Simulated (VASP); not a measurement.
Write the native input for VASP 6.6.1 that does the following.

```
Task                   : electric field gradients
Functional             : PBE
Potentials or basis    : VASP PAW PBE potentials, release 64 (V_sv, N)
Cutoff                 : 520 eV
k mesh                 : 14 × 14 × 14
Occupations            : fermi-dirac, width 0.08 eV
Spin                   : collinear spin, ferromagnetic start
Starting moments       : [1.5, 0.0] μB
Dipole correction      : no
Further INCAR settings : ALGO = Normal; EDIFF = 1e-08; NBANDS = 20
```

The structure of VN lies in POSCAR:

```
VN
1.0
    0.0000000000      2.0640000000      2.0846400000
    2.0640000000      0.0000000000      2.0846400000
    2.0640000000      2.0640000000      0.0000000000
V N
1 1
Direct
    0.0000000000      0.0000000000      0.0000000000
    0.5000000000      0.5000000000      0.5000000000
```

This cell differs from its parent crystal: zz strain of +1 %.

The input as run:

INCAR

```
PREC = Accurate
ENCUT = 520
EDIFF = 1E-8
ISMEAR = -1
SIGMA = 0.08
LREAL = False
LASPH = True
NELM = 200
ALGO = Normal
ISIF = 2
LWAVE = False
LCHARG = False
ISPIN = 2
MAGMOM = 1.5 0
LORBIT = 11
LMAXMIX = 4
GGA = PE
LEFG = True
NBANDS = 20
GGA_COMPAT = False
```

KPOINTS

```
regular mesh
0
Gamma
  14 14 14
```

Potentials or basis: VASP PAW PBE potentials, release 64 (V_sv, N).

Run with:

```sh
$ cat potpaw_PBE.64/V_sv/POTCAR potpaw_PBE.64/N/POTCAR > POTCAR
$ mpirun -np 1 vasp_std > vasp.out
```

It gave:

```json
{
 "Pressure": "-4.5 GPa",
 "Band gap on the k mesh": "zero (filled and empty bands overlap)",
 "Net moment": "0.00 μB per cell",
 "Largest electric field gradient by atom": "V +7.7; N +3.1 V/Å²",
 "Valence electrons inside the program's atomic spheres": "V 11.63; N 3.75"
}
```

Caveat: the cell differs from its parent crystal (zz strain of +1 %); the cell stands under tension; the moments typed at the start vanished in this run; without QUAD_EFG the Cq values of the log hold for a quadrupole moment of 1 mb, not for the nuclei.

It took 4.4 min on 1 thread of Oxide Virtual Turin-like Processor (shared host), peak memory 0.22 GiB.
